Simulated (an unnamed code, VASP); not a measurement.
Lu: VASP beside the unnamed code

The input INCAR:

```
SYSTEM = Lu
AGGAC = 1.0 ; AGGAX = 1.0
ALDAC = 0.0 ; ALDAX = 1.0
ALGO = Normal ; EDIFF = 1E-6
ENCUT = 520 ; GGA = B5
ISIF = 2 ; ISMEAR = -1
LASPH = .TRUE. ; LCHARG = .FALSE.
LREAL = .FALSE. ; LWAVE = .FALSE.
NBANDS = 32 ; NELM = 100
PREC = Accurate ; SIGMA = 0.1
```

KPOINTS

```
k-points
0
G
  8 8 8
  0 0 0
```

File POSCAR:

```
Lu
1.0
    0.0000000000      3.6492707641      3.6492707641
    3.6492707641      0.0000000000      3.6492707641
    3.6492707641      3.6492707641      0.0000000000
Lu
2
Direct
    0.1250000000      0.1250000000      0.1250000000
    0.8750000000      0.8750000000      0.8750000000
```

Input for the unnamed code:

```yaml
crystal:
  lattice:
    - [0.0, 3.6492707641, 3.6492707641]
    - [3.6492707641, 0.0, 3.6492707641]
    - [3.6492707641, 3.6492707641, 0.0]
  atoms:
    - { symbol: Lu, position: [0.125, 0.125, 0.125] }
    - { symbol: Lu, position: [0.875, 0.875, 0.875] }
hamiltonian:
  xc: blyp
  pseudopotentials:
    kind: paw
    paw:
      Lu: "pseudopotentials/Lu.paw"
basis:
  ecutwfc: 420
  fft_grid_basis: typed
kpoints:
  mp_grid: { grid: [8, 8, 8], shift: [0, 0, 0] }
magnetization:
  spin_polarized: false
scf:
  occupations: { method: fermi_dirac, width: 0.1 }
  lower_state_search: "off"
output:
  stress: true
  write_density: true
  write_potential: true
  elf: true
  volumetric_format: npy
```

Alike in both runs: task single point; functional BLYP; k mesh 8 × 8 × 8; occupations fermi-dirac, width 0.1 eV; no spin polarisation.

|  | VASP | unnamed code |
| --- | --- | --- |
| version | VASP 6.6.1 | unnamed code |
| potentials or method | VASP PAW PBE potentials, release 64 (Lu) | plane waves (420 eV) with PAW, scalar-relativistic |
| plane-wave cutoff (eV) | 520 | 420 |
| valence electrons in the cell | 50 | 50 |

|  | VASP | unnamed code | unnamed code less VASP |
| --- | --- | --- | --- |
| pressure (GPa) | 1.6 | 1.6 | +0.04 |

VASP's potentials were made for PBE, not for BLYP.

Spin-orbit coupling is off throughout.

Cost of the runs:

- unnamed code: 2.9 s of wall time on 2 threads of an Intel Xeon 6975P-C (Granite Rapids).

Each time is that of a single run on a shared host, so it is rough. A time includes anything else that the run computed. The unnamed code was a development build. These times show the scale of the cost.
